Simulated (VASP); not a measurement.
Runs of VASP 6.6.1 on Cr. The structure is that of space group Fd-3m (No. 227), or close to it. The cells are those of the table. This isn't the form of Cr at room conditions, which is bcc.

```tsv
task	spin	cell	k mesh	cutoff (eV)	smearing	gap on the mesh (eV)	pressure (GPa)	moment (μB)
relaxation of cell and atoms	collinear, antiferromagnetic start	relaxed from a = 3.578 Å, angles 60.0°, 2 atoms	11 × 11 × 11	600	fermi-dirac 0.05 eV	none	-0.1	0.00
single point	off	a = 3.545 Å, angles 60.0°, 2 atoms	12 × 12 × 12	500	fermi-dirac 0.1 eV	none	9.4	-
single point	collinear, antiferromagnetic start	a = 4.121 Å, angles 60.0°, 2 atoms	11 × 11 × 11	520	fermi-dirac 0.05 eV	none	-2.0	0.00
single point	collinear, antiferromagnetic start	a = 3.968 Å, angles 60.0°, 2 atoms	16 × 16 × 16	520	fermi-dirac 0.05 eV	none	(a)	0.00
```

Alike in all rows: level RPBE; potentials or basis VASP PAW PBE potentials, release 64 (Cr_pv).

Q: Estimate the missing entries.

A: (a) 0.1.

Caveats: the PAW data sets were made with another functional, which shifts forces and pressure a little; the antiferromagnetic order is the one typed at the start, and another may lie lower (at least some runs); an empty level that is flat over the whole mesh can mark a ghost state of the potentials, or a narrow d or f band (at least some runs); the cell stands under pressure (at least some runs).

A gap of «none» marks levels without a gap at the run's occupations.

Wall times with 2 atoms in the input: RPBE single point (3 runs), 46 s to 2.2 min each; RPBE cell relaxation, 3.1 min. They ran on one MPI rank of Intel Xeon 6975P-C (Granite Rapids) or Intel Xeon 8481C. Launch command: `mpirun -np 1 vasp_std > vasp.out`. Each time covers all that its run computed. The machines were shared with other jobs.
